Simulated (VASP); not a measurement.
# Hf7SiO15 (a cell with a defect) in VASP: a series of runs

Runs on Hf7SiO15 (a cell with a defect). Level: PBE. Tasks: single point.

All numbers are computed with VASP 6.6.1; they aren't measurements. Logs are shortened: lines on timing, memory, paths and dates and some standing lists are left out, and cuts for length are marked.

### Step 1. The cell of the first run

The cell holds a defect, 23 atoms: a = 7.328 Å, b = 7.328 Å, c = 7.328 Å, α = 121.07°, β = 121.07°, γ = 88.16°.

### Step 2. Single point, PBE

Contents of INCAR:

```
PREC = Accurate ; ENCUT = 520
EDIFF = 1E-6 ; ISMEAR = -1
SIGMA = 0.01 ; LREAL = F
LASPH = T ; NELM = 120
ALGO = Normal ; ISIF = 2
LWAVE = F ; LCHARG = F
GGA = PE ; NBANDS = 99
GGA_COMPAT = F
```

Contents of KPOINTS:

```
regular mesh
0
Gamma
  1 1 1
```

Contents of POSCAR:

```
Hf7SiO15
1.0
   -3.6047748000      3.6047748000      5.2647067900
    3.6047748000     -3.6047748000      5.2647067900
    3.6047748000      3.6047748000     -5.2647067900
Hf Si O
7 1 15
Direct
   -0.0197409913      0.0130717812      0.4893782279
    0.0511036673      0.5226730692      0.0366214367
    0.4486364614     -0.0099230380     -0.0244241772
   -0.0270367049     -0.0081747325     -0.0341979047
   -0.0370061048      0.5078498209      0.4928740728
    0.4787803308      0.0150379608      0.4999447539
    0.4849852364      0.5179576685     -0.0305382369
    0.5071463499      0.5042442612      0.5050140727
    0.1375319946      0.3457243481      0.7776357859
    0.1442567052      0.8533040143      0.3311335836
    0.5995293049      0.7931882002      0.7096476761
    0.4592655030      0.1637673959      0.8223478646
    0.6185506302      0.3667806558      0.3367303396
    0.9441970441      0.1728500558      0.2725073827
    0.9521226536      0.6627632731      0.8207470806
    0.2320886261      0.4183123838      0.2709343495
    0.1062636743      0.9082461238      0.7287615132
    0.5638333748      0.4005557380      0.6844357224
    0.6574213152      0.8805802582      0.2038882679
    0.3205078368      0.0298959476      0.1909795534
    0.3069702818      0.6392291341      0.7621185463
    0.8321923327      0.1238226947      0.7484985626
    0.8347161488      0.5601146345      0.2139358424
```

Potentials or basis: VASP PAW PBE potentials, release 64 (Hf_pv, Si, O).

Run with:

```bash
> cat potpaw_PBE.64/Hf_pv/POTCAR potpaw_PBE.64/Si/POTCAR potpaw_PBE.64/O/POTCAR > POTCAR
> mpirun -np 1 vasp_gam > vasp.out
```

OUTCAR:

```text
PREC = Accurate
   ENCUT = 520
   EDIFF = 1E-6
   ISMEAR = -1
   LREAL = F
   LASPH = T
   NELM = 120
   ISIF = 2
   GGA = PE

 ion  position               nearest neighbor table
   1  0.980  0.013  0.489-  19 1.96   9 2.02  10 2.03  17 2.05  14 2.33  22 2.43  23 2.71  12 2.85
                             3 3.53   2 3.58   4 3.60   5 3.61   6 3.61   7 3.63   2 3.68   3 3.69
   2  0.051  0.523  0.037-  10 2.05  16 2.06   9 2.08  15 2.13  23 2.45  22 2.45  18 2.92   6 3.39
                             8 3.40   7 3.46   1 3.58   5 3.63   4 3.67   1 3.68   4 3.72   5 3.77
   3  0.449  0.990  0.976-  17 2.05  19 2.11  12 2.11  21 2.12  20 2.12  13 2.34  11 2.51   7 3.44
                             4 3.45   1 3.53   5 3.55   6 3.64   1 3.69   6 3.70   5 3.78
   4  0.973  0.992  0.966-  15 2.04  14 2.06  22 2.09  20 2.13  17 2.23  11 2.29  16 2.68   5 3.42
                             3 3.45   8 3.50   6 3.55   1 3.60   6 3.67   2 3.67   2 3.72   1 3.73
   5  0.963  0.508  0.493-  23 2.00  21 2.06  14 2.09  15 2.11  13 2.17  17 2.41   9 2.67   8 3.39
                             4 3.42   3 3.55   7 3.58   1 3.61   2 3.63   7 3.66   1 3.72   2 3.77
   6  0.479  0.015  0.500-  20 2.00  22 2.10  12 2.11  10 2.12  18 2.35  11 2.62  19 2.83   2 3.39
                             7 3.49   4 3.55   1 3.61   3 3.64   4 3.67   3 3.70   1 3.72   7 3.73
   7  0.485  0.518  0.969-  21 2.02  23 2.15   9 2.18  18 2.19  12 2.21  19 2.21   3 3.44   8 3.44
                             2 3.46   6 3.49   5 3.58   1 3.63   5 3.66   1 3.71   6 3.73
   8  0.507  0.504  0.505-  16 1.67  13 1.70  18 1.71  11 1.72   5 3.39   2 3.40   7 3.44   4 3.50

   9  0.138  0.346  0.778-   1 2.02   2 2.08   7 2.18   5 2.67
  10  0.144  0.853  0.331-   1 2.03   2 2.05   6 2.12
  11  0.600  0.793  0.710-   8 1.72   4 2.29   3 2.51   6 2.62
  12  0.459  0.164  0.822-   3 2.11   6 2.11   7 2.21   1 2.85
  13  0.619  0.367  0.337-   8 1.70   5 2.17   3 2.34
  14  0.944  0.173  0.273-   4 2.06   5 2.09   1 2.33
  15  0.952  0.663  0.821-   4 2.04   5 2.11   2 2.13
  16  0.232  0.418  0.271-   8 1.67   2 2.06   4 2.68
  17  0.106  0.908  0.729-   1 2.05   3 2.05   4 2.23   5 2.41
  18  0.564  0.401  0.684-   8 1.71   7 2.19   6 2.35   2 2.92
  19  0.657  0.881  0.204-   1 1.96   3 2.11   7 2.21   6 2.83
  20  0.321  0.030  0.191-   6 2.00   3 2.12   4 2.13
  21  0.307  0.639  0.762-   7 2.02   5 2.06   3 2.12
  22  0.832  0.124  0.748-   4 2.09   6 2.10   1 2.43   2 2.45
  23  0.835  0.560  0.214-   5 2.00   7 2.15   2 2.45   1 2.71

  LATTYP: Found a body centered tetragonal cell.
 ALAT       =     7.2095496000
 C/A-ratio  =     1.4604814675

  Lattice vectors:

 A1 = (  -3.6047748000,   3.6047748000,   5.2647067900)
 A2 = (   3.6047748000,  -3.6047748000,   5.2647067900)
 A3 = (   3.6047748000,   3.6047748000,  -5.2647067900)

Analysis of symmetry for initial positions (statically):
=====================================================================
 Subroutine PRICEL returns:
 Original cell was already a primitive cell.

 Routine SETGRP: Setting up the symmetry group for a
 body centered tetragonal supercell.

 Subroutine GETGRP returns: Found  1 space group operations
 (whereof  1 operations were pure point group operations)
 out of a pool of 16 trial point group operations.

The static configuration has the point symmetry C_1 .

Analysis of symmetry for dynamics (positions and initial velocities):
=====================================================================
 Subroutine PRICEL returns:
 Original cell was already a primitive cell.

 Routine SETGRP: Setting up the symmetry group for a
 body centered tetragonal supercell.

 Subroutine GETGRP returns: Found  1 space group operations
 (whereof  1 operations were pure point group operations)
 out of a pool of 16 trial point group operations.

The dynamic configuration has the point symmetry C_1 .

 Subroutine INISYM returns: Found  1 space group operations
 (whereof  1 operations are pure point group operations),
 and found     1 'primitive' translations

----------------------------------------------------------------------------------------

                                     Primitive cell

  volume of cell :     273.6469

  direct lattice vectors                    reciprocal lattice vectors
    -3.604774800  3.604774800  5.264706790     0.000000000  0.138704920  0.094972051
     3.604774800 -3.604774800  5.264706790     0.138704920  0.000000000  0.094972051
     3.604774800  3.604774800 -5.264706790     0.138704920  0.138704920  0.000000000

  length of vectors
     7.328433687  7.328433687  7.328433687     0.168103377  0.168103377  0.196158379

  position of ions in fractional coordinates (direct lattice)
     0.980259009  0.013071781  0.489378228
     0.051103667  0.522673069  0.036621437
     0.448636461  0.990076962  0.975575823
     0.972963295  0.991825267  0.965802095
     0.962993895  0.507849821  0.492874073
     0.478780331  0.015037961  0.499944754
[... 15 lines left out ...]
     0.832192333  0.123822695  0.748498563
     0.834716149  0.560114635  0.213935842

  ion indices of the primitive-cell ions
   primitive index   ion index
                 1           1
                 2           2
                 3           3
                 4           4
                 5           5
                 6           6
[... 15 lines left out ...]
                22          22
                23          23

----------------------------------------------------------------------------------------

 KPOINTS: regular mesh

Automatic generation of k-mesh.
 Grid dimensions read from file:
 generate k-points for:    1    1    1

 Generating k-lattice:

  Cartesian coordinates                     Fractional coordinates (reciprocal lattice)
     0.000000000  0.138704920  0.094972051     1.000000000 -0.000000000  0.000000000
     0.138704920  0.000000000  0.094972051    -0.000000000  1.000000000  0.000000000
     0.138704920  0.138704920  0.000000000     0.000000000  0.000000000  1.000000000

  Length of vectors
     0.168103377  0.168103377  0.196158379

  Shift w.r.t. Gamma in fractional coordinates (k-lattice)
     0.000000000  0.000000000  0.000000000

 Subroutine IBZKPT returns following result:
 ===========================================

 Found      1 irreducible k-points:

 Following reciprocal coordinates:
            Coordinates               Weight
  0.000000  0.000000  0.000000      1.000000
   k-points           NKPTS =      1   k-points in BZ     NKDIM =      1   number of bands    NBANDS=     99
   number of dos      NEDOS =    301   number of ions     NIONS =     23
   total plane-waves  NPLWV = 175616
   dimension x,y,z NGX =    56 NGY =   56 NGZ =   56
   dimension x,y,z NGXF=   112 NGYF=  112 NGZF=  112
   ions per type =               7   1  15
   NGX,Y,Z   is equivalent  to a cutoff of  12.70, 12.70, 12.70 a.u.
   NGXF,Y,Z  is equivalent  to a cutoff of  25.41, 25.41, 25.41 a.u.
 SYSTEM =  unknown system
   PREC   = accura    normal or accurate (medium, high low for compatibility)
   ISTART =      0    job   : 0-new  1-cont  2-samecut
   ICHARG =      2    charge: 1-file 2-atom 10-const
   ISPIN  =      1    spin polarized calculation?
   LNONCOLLINEAR =      F non collinear calculations
   LSORBIT =      F    spin-orbit coupling
   LASPH  =      T    aspherical Exc in radial PAW
   ENCUT  =  520.0 eV  38.22 Ry    6.18 a.u.  13.63 13.63 13.63*2*pi/ulx,y,z
   NELM   =    120;   NELMIN=  2; NELMDL= -5     # of ELM steps
   EDIFF  = 0.1E-05   stopping-criterion for ELM
   LREAL  =      F    real-space projection
   EDIFFG = 0.1E-04   stopping-criterion for IOM
   NSW    =      0    number of steps for IOM
   IBRION =     -1    ionic relax: 0-MD 1-quasi-New 2-CG
   NFREE  =      0    steps in history (QN), initial steepest desc. (CG)
   ISIF   =      2    stress and relaxation
   ISYM   =      2    0-nonsym 1-usesym 2-fastsym
   POTIM  = 0.5000    time-step for ionic-motion
   TEBEG  =    0.0;   TEEND  =   0.0 temperature during run
   PSTRESS=    0.0 pullay stress
   NELECT =     164.0000    total number of electrons
   NUPDOWN=      -1.0000    fix difference up-down
   EMIN   =  10.00;   EMAX   =-10.00  energy-range for DOS
   EFERMI =   0.00;   METHOD = LEGACY
   ISMEAR =    -1;   SIGMA  =   0.01  broadening in eV -4-tet -1-fermi 0-gaus
   EFERMI_NEDOS =   21; number of points for ismear=-14 and -15
   IALGO  =     38    algorithm
   IMIX   =      4    mixing-type and parameters
     AMIX     =   0.40;   BMIX     =  1.00
     AMIX_MAG =   1.60;   BMIX_MAG =  1.00
  volume/ion in A,a.u.               =      11.90        80.29
  Fermi-wavevector in a.u.,A,eV,Ry     =   1.380255  2.608304 25.920508  1.905104
  Thomas-Fermi vector in A             =   2.505149
   LORBIT       =      0    0 simple, 1 ext, 2 COOP (PROOUT), +10 PAW based schemes
   GGA     = PE    functional components
   LHFCALC =     F    Hartree Fock is set to
   AEXX    =    0.0000 exact exchange contribution
   IVDW    =     0    specifies the selected vdW correction
   LEPSILON=     F    determine dielectric tensor
   LRPA    =     F    only Hartree local field effects (RPA)
 non-spin polarized calculation
  energy-cutoff  :      520.00
  volume of cell :      273.65
 maximum number of plane-waves:      3684
 NGX is ok and might be reduce to    54
   NGX = 27   NGY = 27   NGZ = 27

 number of electron     164.0000003 magnetization

 Free energy of the ion-electron system (eV)
  ---------------------------------------------------
  ext. energy  EPLUGINS =         0.00000000
  ---------------------------------------------------
  free energy    TOTEN  =      -222.65001276 eV

  energy without entropy =     -222.65001276  energy(sigma->0) =     -222.65001276

 E-fermi :   5.9056     XC(G=0): -11.2569

 val. band max:        5.5611762041   @ k =   0.0000   0.0000   0.0000
 cond. band min:       7.1764785212   @ k =   0.0000   0.0000   0.0000
 fundamental gap:      1.6153023171
 Fermi energy:         5.9055704655

 k-point     1 :       0.0000    0.0000    0.0000
  band No.  band energies     occupation
      1     -26.7437      2.00000
      2     -26.6371      2.00000
      3     -26.6090      2.00000
      4     -26.5968      2.00000
      5     -26.5609      2.00000
      6     -26.5288      2.00000
[... 86 lines left out ...]
     93       8.7464      0.00000
     94       8.7874      0.00000
 [bands above 94 left out]

------------------------ aborting loop because EDIFF is reached ----------------------------------------

  FORCE on cell =-STRESS in cart. coord.  units (eV):
  Direction    XX          YY          ZZ          XY          YZ          ZX
  --------------------------------------------------------------------------------------
  -------------------------------------------------------------------------------------
  Total       -6.8227275      2.4860640     -5.8948552     -0.5067863      0.5384890     -1.7908778
  in kB      -39.9464463     14.5556776    -34.5138386     -2.9671874      3.1528038    -10.4854257
  external PRESSURE =     -19.9682025 kB  Pullay stress =       0.0000000 kB

 VOLUME and BASIS-vectors are now :
 -----------------------------------------------------------------------------
  energy-cutoff  :      520.00
  volume of cell :      273.65
      direct lattice vectors                 reciprocal lattice vectors
    -3.604774800  3.604774800  5.264706790     0.000000000  0.138704920  0.094972051
     3.604774800 -3.604774800  5.264706790     0.138704920  0.000000000  0.094972051
     3.604774800  3.604774800 -5.264706790     0.138704920  0.138704920  0.000000000

 POSITION                                       TOTAL-FORCE (eV/Angst)
 -----------------------------------------------------------------------------------
     -1.72239      5.25059      2.65316        -0.010179      0.056200      0.002250
      1.83191     -1.56789      2.82797         0.005898      0.033163      0.073836
      5.46850      1.56496      2.43828        -0.003606     -0.042670     -0.187747
      3.54949      3.41351      5.25937        -0.080747      0.043540      0.030128
      0.13601      3.41739      5.14872         0.044439      0.045102     -0.009500
      0.13050      3.47388     -0.03225         0.102707     -0.067882      0.000979
[... 15 lines left out ...]
      0.14466      5.25168      1.09251        -0.020572      0.006322     -0.067837
     -0.21869      1.76107      6.21707         0.026292      0.011019     -0.076349
 -----------------------------------------------------------------------------------
    total drift:                               -0.000566      0.000453      0.000329

  FREE ENERGIE OF THE ION-ELECTRON SYSTEM (eV)
  ---------------------------------------------------
  free  energy   TOTEN  =      -222.6500127561 eV

  energy  without entropy=     -222.6500127561  energy(sigma->0) =     -222.65001276
```

It took 1.9 min on 1 thread of Intel Xeon 8481C, shared host; peak memory 0.4 GiB.

Results:

```yaml
Free_energy: -222.6500 eV
Pressure: -2.0 GPa
Largest_force: 0.197 eV/Å
```

Forces in eV/Å, atoms in the order of the input:
```
Hf  -0.010  0.056  0.002
Hf   0.006  0.033  0.074
Hf  -0.004 -0.043 -0.188
Hf  -0.081  0.044  0.030
Hf   0.044  0.045 -0.009
Hf   0.103 -0.068  0.001
Hf  -0.077 -0.093  0.115
Si  -0.005  0.014 -0.010
O    0.009  0.014 -0.042
O   -0.022  0.001  0.000
O    0.100  0.026  0.097
O   -0.022 -0.005 -0.001
O   -0.119  0.053  0.098
O   -0.003 -0.019  0.039
O   -0.001  0.014  0.052
O   -0.002 -0.196  0.023
O    0.026  0.010  0.039
O    0.040  0.071 -0.142
O   -0.013 -0.004  0.030
O   -0.029  0.009 -0.018
O    0.051  0.021 -0.047
O   -0.021  0.006 -0.068
O    0.026  0.011 -0.076
```

Caveat: the k points lie up to 1.06 Å⁻¹ apart, too coarse for converged energies, forces and pressures; spin-orbit coupling is left out, which moves the levels of the heavy elements.

(Continued in part 2 of 2.)
